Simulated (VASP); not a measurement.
# WS2 (g.pb) in VASP: single point with PBEsol+D3(BJ)

Aim: the single point of WS2 (g.pb) with PBEsol+D3(BJ).

Program: VASP 6.6.1. These are calculated values, not measurements. Logs are shortened: lines on timing, memory, paths and dates and some standing lists are left out, and cuts for length are marked.

## Step 1: The cell of the first run

The cell holds a slab with vacuum, 3 atoms: a = 3.124 Å, b = 3.124 Å, c = 25.048 Å, α = 90.00°, β = 90.00°, γ = 120.00°.

## Step 2: Single point, PBEsol+D3(BJ)

File INCAR:

```
ALGO     = Normal         # electronic algorithm
DIPOL    = 0.5 0.5 0.621
EDIFF    = 1E-6           # SCF threshold, eV
ENCUT    = 400            # plane-wave cutoff, eV
GGA      = PS             # functional
GGA_COMPAT= False        
IDIPOL   = 3            
ISIF     = 2              # what is computed and relaxed
ISMEAR   = 0              # smearing method
IVDW     = 12             # dispersion correction
LASPH    = True           # aspherical terms in the spheres
LCHARG   = True           # write CHGCAR
LDIPOL   = True         
LELF     = True           # ELF
LREAL    = False          # projectors in reciprocal space
LVACPOTAV= True         
LVHAR    = True         
LWAVE    = False          # write WAVECAR
NBANDS   = 20             # bands
NELM     = 120            # most SCF steps
NELMDL   = -8           
PREC     = Accurate       # precision mode
SIGMA    = 0.04           # smearing width, eV
```

File KPOINTS:

```
k-points
0
Gamma
  12 12 1
```

File POSCAR:

```
WS2
1.0
    3.1238470844      0.0000000000      0.0000000000
   -1.5619235422      2.7053309326      0.0000000000
    0.0000000000      0.0000000000     25.0476862197
S W
2 1
Direct
    0.6666666667      0.3333333333      0.5562985049
    0.6666666667      0.3333333333      0.6848679496
    0.3333333333      0.6666666667      0.6223885144
```

Potentials or basis: VASP PAW PBE potentials, release 64 (S, W_sv).

The run is started by

```console
cat potpaw_PBE.64/S/POTCAR potpaw_PBE.64/W_sv/POTCAR > POTCAR
mpirun -np 1 vasp_std > vasp.out
```

OUTCAR:

```text
EDIFF = 1E-6
   ENCUT = 400
   GGA = PS
   ISIF = 2
   ISMEAR = 0
   IVDW = 12
   LASPH = True
   LREAL = False
   NELM = 120
   NELMDL = -8
   PREC = Accurate
 IVDW          = 12

 ion  position               nearest neighbor table
   1  0.667  0.333  0.556-   3 2.45   3 2.45   3 2.45
   2  0.667  0.333  0.685-   3 2.39   3 2.39   3 2.39
   3  0.333  0.667  0.622-   2 2.39   2 2.39   2 2.39   1 2.45   1 2.45   1 2.45

  LATTYP: Found a hexagonal cell.
 ALAT       =     3.1238470844
 C/A-ratio  =     8.0182177754

  Lattice vectors:

 A1 = (   3.1238470844,   0.0000000000,   0.0000000000)
 A2 = (  -1.5619235422,   2.7053309326,   0.0000000000)
 A3 = (   0.0000000000,   0.0000000000,  25.0476862197)

Analysis of symmetry for initial positions (statically):
=====================================================================
 Subroutine PRICEL returns:
 Original cell was already a primitive cell.

 Routine SETGRP: Setting up the symmetry group for a
 hexagonal supercell.

 Subroutine GETGRP returns: Found  6 space group operations
 (whereof  6 operations were pure point group operations)
 out of a pool of 24 trial point group operations.

The static configuration has the point symmetry C_3v.

Analysis of symmetry for dynamics (positions and initial velocities):
=====================================================================
 Subroutine PRICEL returns:
 Original cell was already a primitive cell.

 Routine SETGRP: Setting up the symmetry group for a
 hexagonal supercell.

 Subroutine GETGRP returns: Found  6 space group operations
 (whereof  6 operations were pure point group operations)
 out of a pool of 24 trial point group operations.

The dynamic configuration has the point symmetry C_3v.

 Subroutine INISYM returns: Found  6 space group operations
 (whereof  6 operations are pure point group operations),
 and found     1 'primitive' translations

----------------------------------------------------------------------------------------

                                     Primitive cell

  volume of cell :     211.6790

  direct lattice vectors                    reciprocal lattice vectors
     3.123847084  0.000000000  0.000000000     0.320118102  0.184820272  0.000000000
    -1.561923542  2.705330933  0.000000000     0.000000000  0.369640545  0.000000000
     0.000000000  0.000000000 25.047686220     0.000000000  0.000000000  0.039923847

  length of vectors
     3.123847084  3.123847084 25.047686220     0.369640545  0.369640545  0.039923847

  position of ions in fractional coordinates (direct lattice)
     0.666666667  0.333333333  0.556298505
     0.666666667  0.333333333  0.684867950
     0.333333333  0.666666667  0.622388514

  ion indices of the primitive-cell ions
   primitive index   ion index
                 1           1
                 2           2
                 3           3

----------------------------------------------------------------------------------------

 KPOINTS: k-points

Automatic generation of k-mesh.
 Grid dimensions read from file:
 generate k-points for:   12   12    1

 Generating k-lattice:

  Cartesian coordinates                     Fractional coordinates (reciprocal lattice)
     0.026676509  0.015401689  0.000000000     0.083333333  0.000000000  0.000000000
     0.000000000  0.030803379  0.000000000     0.000000000  0.083333333  0.000000000
     0.000000000  0.000000000  0.039923847     0.000000000  0.000000000  1.000000000

  Length of vectors
     0.030803379  0.030803379  0.039923847

  Shift w.r.t. Gamma in fractional coordinates (k-lattice)
     0.000000000  0.000000000  0.000000000

 Subroutine IBZKPT returns following result:
 ===========================================

 Found     19 irreducible k-points:

 Following reciprocal coordinates:
            Coordinates               Weight
  0.000000  0.000000  0.000000      1.000000
  0.083333  0.000000  0.000000      6.000000
  0.166667 -0.000000  0.000000      6.000000
  0.250000 -0.000000  0.000000      6.000000
  0.333333  0.000000  0.000000      6.000000
  0.416667 -0.000000  0.000000      6.000000
[... 11 lines left out ...]
  0.333333  0.250000  0.000000     12.000000
  0.333333  0.333333  0.000000      2.000000
   k-points           NKPTS =     19   k-points in BZ     NKDIM =     19   number of bands    NBANDS=     20
   number of dos      NEDOS =    301   number of ions     NIONS =      3
   total plane-waves  NPLWV =  67200
   dimension x,y,z NGX =    20 NGY =   20 NGZ =  168
   dimension x,y,z NGXF=    40 NGYF=   40 NGZF=  336
   ions per type =               2   1
   NGX,Y,Z   is equivalent  to a cutoff of  10.64, 10.64, 11.15 a.u.
   NGXF,Y,Z  is equivalent  to a cutoff of  21.29, 21.29, 22.30 a.u.
 SYSTEM =  unknown system
   PREC   = accura    normal or accurate (medium, high low for compatibility)
   ISTART =      0    job   : 0-new  1-cont  2-samecut
   ICHARG =      2    charge: 1-file 2-atom 10-const
   ISPIN  =      1    spin polarized calculation?
   LNONCOLLINEAR =      F non collinear calculations
   LSORBIT =      F    spin-orbit coupling
   LASPH  =      T    aspherical Exc in radial PAW
   ENCUT  =  400.0 eV  29.40 Ry    5.42 a.u.   5.09  5.09 40.85*2*pi/ulx,y,z
   NELM   =    120;   NELMIN=  2; NELMDL= -8     # of ELM steps
   EDIFF  = 0.1E-05   stopping-criterion for ELM
   LREAL  =      F    real-space projection
   EDIFFG = 0.1E-04   stopping-criterion for IOM
   NSW    =      0    number of steps for IOM
   IBRION =     -1    ionic relax: 0-MD 1-quasi-New 2-CG
   NFREE  =      0    steps in history (QN), initial steepest desc. (CG)
   ISIF   =      2    stress and relaxation
   ISYM   =      2    0-nonsym 1-usesym 2-fastsym
   POTIM  = 0.5000    time-step for ionic-motion
   TEBEG  =    0.0;   TEEND  =   0.0 temperature during run
   PSTRESS=    0.0 pullay stress
   NELECT =      26.0000    total number of electrons
   NUPDOWN=      -1.0000    fix difference up-down
   EMIN   =  10.00;   EMAX   =-10.00  energy-range for DOS
   EFERMI =   0.00;   METHOD = LEGACY
   ISMEAR =     0;   SIGMA  =   0.04  broadening in eV -4-tet -1-fermi 0-gaus
   EFERMI_NEDOS =   21; number of points for ismear=-14 and -15
   IALGO  =     38    algorithm
   IMIX   =      4    mixing-type and parameters
     AMIX     =   0.40;   BMIX     =  1.00
     AMIX_MAG =   1.60;   BMIX_MAG =  1.00
  volume/ion in A,a.u.               =      70.56       476.16
  Fermi-wavevector in a.u.,A,eV,Ry     =   0.813779  1.537820  9.010280  0.662237
  Thomas-Fermi vector in A             =   1.923567
   LORBIT       =      0    0 simple, 1 ext, 2 COOP (PROOUT), +10 PAW based schemes
   GGA     = PS    functional components
   LHFCALC =     F    Hartree Fock is set to
   AEXX    =    0.0000 exact exchange contribution
   IVDW    =    12    specifies the selected vdW correction
   LEPSILON=     F    determine dielectric tensor
   LRPA    =     F    only Hartree local field effects (RPA)
 non-spin polarized calculation
 Gauss-broadening in eV      SIGMA  =   0.04
  energy-cutoff  :      400.00
  volume of cell :      211.68
 maximum number of plane-waves:      3875
   NGX = 11   NGY = 11   NGZ = 81

 dipolmoment           0.000000      0.000000     -0.003411 electrons x Angstroem

 number of electron      26.0000002 magnetization

 dipolmoment           0.000000      0.000000      0.001822 electrons x Angstroem

 Free energy of the ion-electron system (eV)
  ---------------------------------------------------
  ext. energy  EPLUGINS =         0.00000000
  ---------------------------------------------------
  free energy    TOTEN  =       -25.18695349 eV

  energy without entropy =      -25.18695349  energy(sigma->0) =      -25.18695349

 E-fermi :  -2.1115     XC(G=0):  -3.1754

 val. band max:       -2.5194640567   @ k =   0.3333   0.3333   0.0000
 cond. band min:      -0.6944165218   @ k =   0.1667   0.1667   0.0000
 fundamental gap:      1.8250475349
 Fermi energy:        -2.1114906963

 k-point     1 :       0.0000    0.0000    0.0000
  band No.  band energies     occupation
      1     -76.4535      2.00000
      2     -40.7319      2.00000
      3     -40.5032      2.00000
      4     -40.5032      2.00000
      5     -17.3634      2.00000
      6     -15.8066      2.00000
[... 12 lines left out ...]
     19       2.8288      0.00000
     20       3.1494      0.00000

 k-point     2 :       0.0833    0.0000    0.0000
  band No.  band energies     occupation
      1     -76.4520      2.00000
      2     -40.7270      2.00000
      3     -40.5307      2.00000
      4     -40.5095      2.00000
      5     -17.2412      2.00000
      6     -15.7555      2.00000
[... 12 lines left out ...]
     19       2.9756      0.00000
     20       3.3879      0.00000

 k-point     3 :       0.1667   -0.0000    0.0000
  band No.  band energies     occupation
      1     -76.4480      2.00000
      2     -40.7136      2.00000
      3     -40.6053      2.00000
      4     -40.5269      2.00000
      5     -16.8925      2.00000
      6     -15.6097      2.00000
[... 12 lines left out ...]
     19       3.3961      0.00000
     20       3.8506      0.00000

 k-point     4 :       0.2500   -0.0000    0.0000
  band No.  band energies     occupation
      1     -76.4426      2.00000
      2     -40.7064      2.00000
      3     -40.6944      2.00000
      4     -40.5506      2.00000
      5     -16.3716      2.00000
      6     -15.3922      2.00000
[... 314 lines left out ...]
 k-point    18 :       0.3333    0.2500    0.0000
  band No.  band energies     occupation
      1     -76.4297      2.00000
      2     -40.8328      2.00000
      3     -40.7143      2.00000
      4     -40.6512      2.00000
      5     -14.8801      2.00000
      6     -14.6351      2.00000
[... 12 lines left out ...]
     19       5.2791      0.00000
     20       6.6317      0.00000

 k-point    19 :       0.3333    0.3333    0.0000
  band No.  band energies     occupation
      1     -76.4289      2.00000
      2     -40.7995      2.00000
      3     -40.7644      2.00000
      4     -40.6487      2.00000
      5     -14.8023      2.00000
      6     -14.5543      2.00000
[... 12 lines left out ...]
     19       4.7403      0.00000
     20       6.8157      0.00000

------------------------ aborting loop because EDIFF is reached ----------------------------------------

 Edisp (eV)   -0.75273

 E8    (eV) :    -0.5074

  FORCE on cell =-STRESS in cart. coord.  units (eV):
  Direction    XX          YY          ZZ          XY          YZ          ZX
  --------------------------------------------------------------------------------------
  -------------------------------------------------------------------------------------
  Total      -0.74677    -0.74677    -2.29507     0.00000    -0.00000     0.00000
  in kB      -5.65225    -5.65225   -17.37119     0.00000    -0.00000     0.00000
  external pressure =       -9.56 kB  Pullay stress =        0.00 kB

 VOLUME and BASIS-vectors are now :
 -----------------------------------------------------------------------------
  energy-cutoff  :      400.00
  volume of cell :      211.68
      direct lattice vectors                 reciprocal lattice vectors
     3.123847084  0.000000000  0.000000000     0.320118102  0.184820272  0.000000000
    -1.561923542  2.705330933  0.000000000     0.000000000  0.369640545  0.000000000
     0.000000000  0.000000000 25.047686220     0.000000000  0.000000000  0.039923847

 POSITION                                       TOTAL-FORCE (eV/Angst)
 -----------------------------------------------------------------------------------
      1.56192      0.90178     13.93399         0.000000     -0.000000      1.393538
      1.56192      0.90178     17.15436        -0.000000      0.000000      0.025100
     -0.00000      1.80355     15.58939         0.000000      0.000000     -1.418638
 -----------------------------------------------------------------------------------
    total drift:                                0.000001     -0.000000      0.000276

  FREE ENERGIE OF THE ION-ELECTRON SYSTEM (eV)
  ---------------------------------------------------
  free  energy   TOTEN  =       -25.9396879072 eV

  energy  without entropy=      -25.9396879072  energy(sigma->0) =      -25.93968791

 vacuum level on the upper side and lower side of the slab         3.137         3.098
```

Wall time 2.4 min (1 thread of Intel Xeon 8259CL, shared host); peak memory 0.26 GiB.

Results:

```yaml
Free_energy: -25.9397 eV
Largest_force: 1.419 eV/Å
Band_gap_on_the_k_mesh: 1.83 eV, indirect (least direct gap 2.14 eV)
Dispersion_energy_per_atom: -0.251 eV
```

Forces in eV/Å, atoms in the order of the input:
```
S    0.000  0.000  1.394
S    0.000  0.000  0.025
W    0.000  0.000 -1.419
```

Levels at points of the mesh, in eV from the valence-band top:
| k point | band 9 | band 10 | band 11 | band 12 | band 13 | band 14 | band 15 | band 16 | band 17 | band 18 |
| --- | --- | --- | --- | --- | --- | --- | --- | --- | --- | --- |
| (0.00, 0.00, 0.00) | -2.65 | -2.40 | -1.33 | -1.33 | -0.35 | 2.90 | 2.90 | 3.20 | 3.20 | 5.09 |
| (0.50, 0.00, 0.00) | -4.49 | -3.28 | -2.36 | -1.02 | -1.00 | 3.13 | 3.37 | 3.99 | 4.71 | 5.27 |

Caveat: the PAW data sets were made with another functional, which shifts forces and pressure a little; spin-orbit coupling is left out, which moves the levels of the heavy elements.
